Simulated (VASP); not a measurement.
# Ti (Im-3m) in VASP: notebook, part 2 of 2

VASP 6.6.1. The steps go on from the part before.

## Step 3: Single point, PBE, collinear spin (15.70 Å³/atom)

The input, INCAR:

```
  ALGO = Normal
  EDIFF = 1E-7
  ENCUT = 520
  GGA = PE
  ISIF = 2
  ISMEAR = 0
  ISPIN = 2
  LASPH = T
  LCHARG = F
  LMAXMIX = 4
  LORBIT = 11
  LREAL = F
  LWAVE = F
  MAGMOM = 0.2
  NBANDS = 16
  NELM = 150
  NUPDOWN = 0.2
  PREC = Accurate
  SIGMA = 0.15
```

The input, KPOINTS:

```
k-points
0
Gamma
  22 22 22
```

The input, POSCAR:

```
Ti
1.0
   -1.5773836419      1.5773836419      1.5773836419
    1.5773836419     -1.5773836419      1.5773836419
    1.5773836419      1.5773836419     -1.5773836419
Ti
1
Direct
    0.0000000000      0.0000000000      0.0000000000
```

Potentials or basis: VASP PAW PBE potentials, release 64 (Ti_sv).

Run with:

```sh
cat potpaw_PBE.64/Ti_sv/POTCAR > POTCAR
mpirun -np 1 vasp_std > vasp.out
```

OUTCAR:

```text
EDIFF = 1E-7
   ENCUT = 520
   GGA = PE
   ISIF = 2
   ISMEAR = 0
   ISPIN = 2
   LASPH = T
   LORBIT = 11
   LREAL = F
   NELM = 150
   NUPDOWN = 0.2
   PREC = Accurate

 ion  position               nearest neighbor table
   1  0.000  0.000  0.000-

  LATTYP: Found a body centered cubic cell.
 ALAT       =     3.1547672838

  Lattice vectors:

 A1 = (  -1.5773836419,   1.5773836419,   1.5773836419)
 A2 = (   1.5773836419,  -1.5773836419,   1.5773836419)
 A3 = (   1.5773836419,   1.5773836419,  -1.5773836419)

Analysis of symmetry for initial positions (statically):
=====================================================================
 Subroutine PRICEL returns:
 Original cell was already a primitive cell.

 Routine SETGRP: Setting up the symmetry group for a
 body centered cubic supercell.

 Subroutine GETGRP returns: Found 48 space group operations
 (whereof 48 operations were pure point group operations)
 out of a pool of 48 trial point group operations.

The static configuration has the point symmetry O_h .

Analysis of symmetry for dynamics (positions and initial velocities):
=====================================================================
 Subroutine PRICEL returns:
 Original cell was already a primitive cell.

 Routine SETGRP: Setting up the symmetry group for a
 body centered cubic supercell.

 Subroutine GETGRP returns: Found 48 space group operations
 (whereof 48 operations were pure point group operations)
 out of a pool of 48 trial point group operations.

The dynamic configuration has the point symmetry O_h .

Analysis of structural, dynamic, and magnetic symmetry:
=====================================================================
 Subroutine PRICEL returns:
 Original cell was already a primitive cell.

 Routine SETGRP: Setting up the symmetry group for a
 body centered cubic supercell.

 Subroutine GETGRP returns: Found 48 space group operations
 (whereof 48 operations were pure point group operations)
 out of a pool of 48 trial point group operations.

The overall configuration has the point symmetry O_h .

 Subroutine INISYM returns: Found 48 space group operations
 (whereof 48 operations are pure point group operations),
 and found     1 'primitive' translations

----------------------------------------------------------------------------------------

                                     Primitive cell

  volume of cell :      15.6990

  direct lattice vectors                    reciprocal lattice vectors
    -1.577383642  1.577383642  1.577383642     0.000000000  0.316980592  0.316980592
     1.577383642 -1.577383642  1.577383642     0.316980592  0.000000000  0.316980592
     1.577383642  1.577383642 -1.577383642     0.316980592  0.316980592  0.000000000

  length of vectors
     2.732108611  2.732108611  2.732108611     0.448278252  0.448278252  0.448278252

  position of ions in fractional coordinates (direct lattice)
     0.000000000  0.000000000  0.000000000

[... 56 lines left out ...]
 [... further k-points ...]
   k-points           NKPTS =    328   k-points in BZ     NKDIM =    328   number of bands    NBANDS=     16
   number of dos      NEDOS =    301   number of ions     NIONS =      1
   total plane-waves  NPLWV =   8000
   dimension x,y,z NGX =    20 NGY =   20 NGZ =   20
   dimension x,y,z NGXF=    40 NGYF=   40 NGZF=   40
   ions per type =               1
   NGX,Y,Z   is equivalent  to a cutoff of  12.17, 12.17, 12.17 a.u.
   NGXF,Y,Z  is equivalent  to a cutoff of  24.34, 24.34, 24.34 a.u.
 SYSTEM =  unknown system
   PREC   = accura    normal or accurate (medium, high low for compatibility)
   ISTART =      0    job   : 0-new  1-cont  2-samecut
   ICHARG =      2    charge: 1-file 2-atom 10-const
   ISPIN  =      2    spin polarized calculation?
   LNONCOLLINEAR =      F non collinear calculations
   LSORBIT =      F    spin-orbit coupling
   LASPH  =      T    aspherical Exc in radial PAW
   ENCUT  =  520.0 eV  38.22 Ry    6.18 a.u.   5.08  5.08  5.08*2*pi/ulx,y,z
   NELM   =    150;   NELMIN=  2; NELMDL= -5     # of ELM steps
   EDIFF  = 0.1E-06   stopping-criterion for ELM
   LREAL  =      F    real-space projection
   EDIFFG = 0.1E-05   stopping-criterion for IOM
   NSW    =      0    number of steps for IOM
   IBRION =     -1    ionic relax: 0-MD 1-quasi-New 2-CG
   NFREE  =      0    steps in history (QN), initial steepest desc. (CG)
   ISIF   =      2    stress and relaxation
   ISYM   =      2    0-nonsym 1-usesym 2-fastsym
   POTIM  = 0.5000    time-step for ionic-motion
   TEBEG  =    0.0;   TEEND  =   0.0 temperature during run
   PSTRESS=    0.0 pullay stress
   NELECT =      12.0000    total number of electrons
   NUPDOWN=       0.2000    fix difference up-down
   EMIN   =  10.00;   EMAX   =-10.00  energy-range for DOS
   EFERMI =   0.00;   METHOD = LEGACY
   ISMEAR =     0;   SIGMA  =   0.15  broadening in eV -4-tet -1-fermi 0-gaus
   EFERMI_NEDOS =   21; number of points for ismear=-14 and -15
   IALGO  =     38    algorithm
   IMIX   =      4    mixing-type and parameters
     AMIX     =   0.40;   BMIX     =  1.00
     AMIX_MAG =   1.60;   BMIX_MAG =  1.00
  volume/ion in A,a.u.               =      15.70       105.94
  Fermi-wavevector in a.u.,A,eV,Ry     =   1.496849  2.828634 30.484617  2.240556
  Thomas-Fermi vector in A             =   2.608812
   LORBIT       =     11    0 simple, 1 ext, 2 COOP (PROOUT), +10 PAW based schemes
   GGA     = PE    functional components
   LHFCALC =     F    Hartree Fock is set to
   AEXX    =    0.0000 exact exchange contribution
   IVDW    =     0    specifies the selected vdW correction
   LEPSILON=     F    determine dielectric tensor
   LRPA    =     F    only Hartree local field effects (RPA)
 spin polarized calculation
 Gauss-broadening in eV      SIGMA  =   0.15
  energy-cutoff  :      520.00
  volume of cell :       15.70
 maximum number of plane-waves:       438
   NGX = 11   NGY = 11   NGZ = 11

 number of electron      11.9999996 magnetization       0.2000000

 Free energy of the ion-electron system (eV)
  ---------------------------------------------------
  ext. energy  EPLUGINS =         0.00000000
  ---------------------------------------------------
  free energy    TOTEN  =        -7.68383960 eV

  energy without entropy =       -7.66101520  energy(sigma->0) =       -7.67242740

 E-fermi :   9.1553     XC(G=0): -11.9758

 val. band max:        9.1995367809   @ k =  -0.2727   0.3182   0.0455
 cond. band min:       9.1599865398   @ k =  -0.3636   0.3636   0.1364
 fundamental gap:     -0.0395502411
 Fermi energy:         9.2033654406

 spin component 1

 k-point     1 :       0.0000    0.0000    0.0000
  band No.  band energies     occupation
      1     -47.2222      1.00000
      2     -22.9393      1.00000
      3     -22.9393      1.00000
      4     -22.9393      1.00000
      5       2.9462      1.00000
      6      10.1726      0.00000
[... 435 lines left out ...]
      5       4.3181      1.00000
      6       9.6322      0.00003
[... 8 lines left out ...]
     15      32.6378      0.00000
     16      35.4037      0.00000

 [... further k-points ...]

 spin component 2

 k-point     1 :       0.0000    0.0000    0.0000
  band No.  band energies     occupation
      1     -47.0991      1.00000
      2     -22.8170      1.00000
      3     -22.8170      1.00000
      4     -22.8170      1.00000
      5       3.1022      1.00000
      6      10.3408      0.00000
[... 435 lines left out ...]
      5       4.4736      1.00000
      6       9.7989      0.00000
[... 8 lines left out ...]
     15      32.7673      0.00000
     16      35.5703      0.00000

 [... further k-points ...]

------------------------ aborting loop because EDIFF is reached ----------------------------------------

  FORCE on cell =-STRESS in cart. coord.  units (eV):
  Direction    XX          YY          ZZ          XY          YZ          ZX
  --------------------------------------------------------------------------------------
  -------------------------------------------------------------------------------------
  Total        1.1305814      1.1305814      1.1305814      0.0000000      0.0000000      0.0000000
  in kB      115.3826254    115.3826254    115.3826254      0.0000000      0.0000000      0.0000000
  external PRESSURE =     115.3826254 kB  Pullay stress =       0.0000000 kB

 VOLUME and BASIS-vectors are now :
 -----------------------------------------------------------------------------
  energy-cutoff  :      520.00
  volume of cell :       15.70
      direct lattice vectors                 reciprocal lattice vectors
    -1.577383642  1.577383642  1.577383642     0.000000000  0.316980592  0.316980592
     1.577383642 -1.577383642  1.577383642     0.316980592  0.000000000  0.316980592
     1.577383642  1.577383642 -1.577383642     0.316980592  0.316980592  0.000000000

 POSITION                                       TOTAL-FORCE (eV/Angst)
 -----------------------------------------------------------------------------------
      0.00000      0.00000      0.00000        -0.000000     -0.000000      0.000000
 -----------------------------------------------------------------------------------
    total drift:                                0.000000     -0.000000      0.000000

  FREE ENERGIE OF THE ION-ELECTRON SYSTEM (eV)
  ---------------------------------------------------
  free  energy   TOTEN  =        -7.6838395953 eV

  energy  without entropy=       -7.6610151964  energy(sigma->0) =       -7.67242740

 total charge

# of ion       s       p       d       tot
------------------------------------------
    1        2.264   6.128   2.003  10.395

 magnetization (x)

# of ion       s       p       d       tot
------------------------------------------
    1        0.001   0.014   0.128   0.143
```

stdout:

```text
POSCAR found type information on POSCAR Ti
 POSCAR found :  1 types and       1 ions
 scaLAPACK will be used
 LDA part: xc-table for (Slater+PW92), standard interpolation
 POSCAR, INCAR and KPOINTS ok, starting setup
 FFT: planning ... GRIDC
 FFT: planning ... GRID_SOFT
 FFT: planning ... GRID
 WAVECAR not read
 entering main loop
```

Run time: 91 s. Hardware: 1 thread of Intel Xeon 6975P-C (Granite Rapids), shared host; peak memory 0.22 GiB.

Results:

* Free energy: -7.6838 eV
* Pressure: 11.5 GPa
* Net moment: 0.20 μB per cell
* Site moments: Ti +0.14 μB
* Valence electrons inside the program's atomic spheres: Ti 10.39

Caveat: the cell stands under pressure; the total moment is fixed, so each spin has its own Fermi level and the state may be an excited one.

## Step 4: Single point, PBE, collinear spin (15.70 Å³/atom)

The input, INCAR:

```
SYSTEM = Ti
ALGO = Normal
EDIFF = 1E-6
ENCUT = 520
GGA = PE
ISIF = 2
ISMEAR = 0
ISPIN = 2
LASPH = .True.
LCHARG = .False.
LMAXMIX = 4
LORBIT = 11
LREAL = .False.
LWAVE = .False.
MAGMOM = 1
NBANDS = 16
NELM = 150
NUPDOWN = 1.0
PREC = Accurate
SIGMA = 0.15
```

The input, KPOINTS:

```
k-points
0
Gamma
  22 22 22
  0 0 0
```

POSCAR is that of step 3.

Run with:

```sh
cat potpaw_PBE.64/Ti_sv/POTCAR > POTCAR
mpirun -np 1 vasp_std > vasp.out
```

It took 74 s on 1 thread of Intel Xeon 6975P-C (Granite Rapids), shared host; peak memory 0.22 GiB.

The run converged. Its results:

```yaml
Free_energy: -7.6347 eV
Pressure: 14.5 GPa
Net_moment: 1.00 μB per cell
Site_moments: Ti +0.72 μB
Valence_electrons_inside_the_program's_atomic_spheres: Ti 10.39
```

Caveat: the cell stands under pressure; the total moment is fixed, so each spin has its own Fermi level and the state may be an excited one.

## Step 5: Single point, PBE, collinear spin (15.70 Å³/atom)

The input, INCAR:

```
SYSTEM = Ti
PREC     = Accurate       ! precision mode
ENCUT    = 520            ! plane-wave cutoff, eV
EDIFF    = 1E-7           ! SCF threshold, eV
ISMEAR   = 0              ! smearing method
SIGMA    = 0.15           ! smearing width, eV
LREAL    = .FALSE.        ! projectors in reciprocal space
LASPH    = .TRUE.         ! aspherical terms in the spheres
NELM     = 150            ! most SCF steps
ALGO     = Fast           ! electronic algorithm
ISIF     = 2              ! what is computed and relaxed
LWAVE    = .FALSE.        ! write WAVECAR
LCHARG   = .TRUE.         ! write CHGCAR
ISPIN    = 2              ! spin polarisation
MAGMOM   = 0.4            ! initial moments
LORBIT   = 11             ! projections on sites
NUPDOWN  = 0.4            ! fixed moment
LMAXMIX  = 4              ! l up to which the mixer works
GGA      = PE             ! functional
LELF     = .TRUE.         ! ELF
LVHAR    = .TRUE.       
NBANDS   = 16             ! bands
```

The input, KPOINTS:

```
Automatic mesh
0
G
  22 22 22
  0 0 0
```

POSCAR is that of step 4.

Run with:

```sh
cat potpaw_PBE.64/Ti_sv/POTCAR > POTCAR
mpirun -np 1 vasp_std > vasp.out
```

Wall time 97 s (1 thread of Intel Xeon 6975P-C (Granite Rapids), shared host); peak memory 0.22 GiB.

It converged, with:

- Free energy: -7.6769 eV
- Pressure: 11.9 GPa
- Net moment: 0.40 μB per cell
- Site moments: Ti +0.29 μB
- Valence electrons inside the program's atomic spheres: Ti 10.39

Caveat: the cell stands under pressure; the total moment is fixed, so each spin has its own Fermi level and the state may be an excited one.

## Step 6: Overview

| fixed moment (μB) | pressure (GPa) | moment (μB) |
| --- | --- | --- |
| 0.8 | 13.4 | 0.80 |
| 0.2 | 11.5 | 0.20 |
| 1.0 | 14.5 | 1.00 |
| 0.4 | 11.9 | 0.40 |

Alike in all rows: task single point; level PBE; potentials or basis VASP PAW PBE potentials, release 64 (Ti_sv); spin collinear; cell as given; k mesh 22 × 22 × 22; cutoff (eV) 520; smearing gaussian 0.15 eV.

Caveats: the cell stands under pressure; the total moment is fixed, so each spin has its own Fermi level and the state may be an excited one.

Total energies depend on the potentials used, so only differences within one code and one set of settings carry meaning.
